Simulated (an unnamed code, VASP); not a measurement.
Li2Rh in VASP and in the unnamed code

```
Li Rh
1.0
     2.72791    0.00000    0.00000
    -1.36396    2.36244    0.00000
     0.00000    0.00000    6.87905
Li Rh
2 1
Direct
  0.33333 0.66667 0.30048
  0.66667 0.33333 0.69952
  0.00000 0.00000 0.00000
```

Alike in both runs: functional PBE; k mesh 9 × 9 × 4; occupations gaussian, width 0.1 eV; no spin polarisation.

The unnamed code relaxed the structure, and its values are those at the end. VASP's run is a single point on that final structure, the one shown.

|  | VASP | unnamed code |
| --- | --- | --- |
| version | VASP 6.6.1 | unnamed code |
| potentials or method | VASP PAW PBE potentials, release 64 (Li_sv, Rh_pv) | scalar-relativistic, plane waves, PAW |
| plane-wave cutoff (eV) | 520 | 420 |
| valence electrons in the cell | 21 | 23 |

VASP gave:

| Quantity | Value |
| --- | --- |
| gap on the k mesh at the Fermi level (eV) | none |
| rms of the force components (eV/Å) | 0.007 |

Question: What did the unnamed code give for the same quantities?

Answer: gap on the k mesh at the Fermi level (eV): none; rms of the force components (eV/Å): 0.008.

A gap of «none» marks a metal or a gap that the smearing closes. VASP's potentials hold 21 valence electrons a cell and the unnamed code's 23, so a difference there can come from the potentials and not from the codes.

Noted on VASP's run: the cutoff is under 1.25 times that of the potentials, so the pressure is a little rough.

How long it took:

- unnamed code: 3.2 s of wall time on 1 thread of an Intel Xeon Platinum 8488C (Sapphire Rapids), started by `dft run input.yaml --threads 1 --pin off --max-ram 2048MiB --backend cpu --events-out ev --progress --plain --runs-dir out`.

Each time is that of a single run on a shared host, so it is rough. The unnamed code's time covers its whole relaxation, of 2 steps. The unnamed code was a development build.
